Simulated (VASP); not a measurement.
Input of a VASP 6.6.1 run:

Contents of POSCAR:

```
C
1.0
    0.0000000000      2.1270000000      3.3480000000
    1.2280000000      0.0000000000      3.3480000000
    1.2280000000      2.1270000000      0.0000000000
C
2
Direct
    0.2031764915      0.7968235085      0.0304305352
    0.8333300000      0.1666700000      0.8333300000
```

Contents of INCAR.step1:

```
SYSTEM = C
ALGO = Normal
EDIFF = 1E-4
ENCUT = 520
GGA = PE
ISMEAR = 0
LASPH = .True.
LCHARG = .False.
LREAL = .False.
LWAVE = .True.
NBANDS = 11
NELM = 60
PREC = Accurate
SIGMA = 0.05
```

File INCAR.step2:

```
SYSTEM = C
ALGO = Normal
EDIFF = 1E-6
ENCUT = 520
ISIF = 2
ISMEAR = 0
ISTART = 1
LASPH = .True.
LCHARG = .False.
LMIXTAU = .True.
LREAL = .False.
LWAVE = .False.
METAGGA = R2SCAN
NBANDS = 11
NELM = 60
PREC = Accurate
SIGMA = 0.05
```

File KPOINTS:

```
k-points
0
Gamma
  14 14 14
  0 0 0
```

Potentials or basis: VASP PAW PBE potentials, release 64 (C).

Launch:

```console
$ cat potpaw_PBE.64/C/POTCAR > POTCAR
$ cp INCAR.step1 INCAR
$ mpirun -np 1 vasp_std > vasp.out
$ cp INCAR.step2 INCAR
$ mpirun -np 1 vasp_std > vasp.out
```

What does it give for the pressure?

31.8 GPa.

What does it give for the band gap on the k mesh?

Zero (bands 4 and 5 overlap by 3.49 eV).

Estimate the largest force.

11.358 eV/Å.

Stress tensor (GPa, compression positive):
```
 18.21 -15.46   0.00
-15.46  76.76   0.00
  0.00   0.00   0.57
```

Caveat: the cell differs from its parent crystal (atom 1 (C) moved by (-0.300, +0.000) A along [1 1 0] and z); the stress differs along the axes, from 1 to 77 GPa; the PAW data sets were made with another functional, which shifts forces and pressure a little.

A run of the r2SCAN single point behind this (2 atoms in its input) took 8.1 min of wall time on one MPI rank of Intel Xeon Platinum 8559C (Emerald Rapids). The host was shared with other jobs.
